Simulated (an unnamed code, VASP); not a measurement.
## Sb2Se3 in VASP and in the unnamed code

```
Sb Se
1.0
     4.70241    0.00000    0.00000
    -2.35121    4.07241    0.00000
     0.00000    0.00000    8.39878
Sb Se
2 3
Direct
  0.00000 0.00000 0.80355
  0.00000 0.00000 0.19645
  0.50000 0.00000 0.50000
  0.00000 0.50000 0.50000
  0.50000 0.50000 0.50000
```

Alike in both runs: task relaxation of cell and atoms; functional PBE; k mesh 3 × 3 × 2; occupations gaussian, width 0.15 eV; no spin polarisation.

|  | VASP | unnamed code |
| --- | --- | --- |
| version | VASP 6.6.1 | unnamed code |
| potentials or method | VASP PAW PBE potentials, release 64 (Sb, Se), cutoff 500 eV | scalar-relativistic, plane waves, PAW |
| valence electrons in the cell | 28 | 78 |

The unnamed code gave:

```
gap on the k mesh at the Fermi level, each at its own relaxed structure (eV)  : none
relaxed volume (Å³/atom)                                                      : 40.37
relaxed length of the cell vector where the two differ most in proportion (Å) : 8.326
```

What did VASP give for the same quantities?

gap on the k mesh at the Fermi level, each at its own relaxed structure (eV): none; relaxed volume (Å³/atom): 38.55; relaxed length of the cell vector where the two differ most in proportion (Å): 7.509.

A gap of «none» marks a metal or a gap that the smearing closes. One of these differences is far larger than is usual between the two programs; its cause wasn't traced. VASP's potentials hold 28 valence electrons a cell and the unnamed code's 78, so a difference there can come from the potentials and not from the codes.

The k mesh is coarse, so the values compare programs but aren't converged. Neither program's run includes spin-orbit coupling. Noted on VASP's run: the volume moved by over 15 %.

Time and hardware:

- unnamed code: 14 s of wall time on 1 thread of an Intel Xeon 6975P-C (Granite Rapids), started by `dft run input.yaml --threads 1 --pin off --max-ram 2560MiB --backend cpu --events-out ev --progress --plain --runs-dir out`.

Each run was timed once on a host shared with other jobs, which can slow it. The unnamed code's time covers its whole relaxation, of 7 steps. The unnamed code was a development build. These times show the scale of the cost.
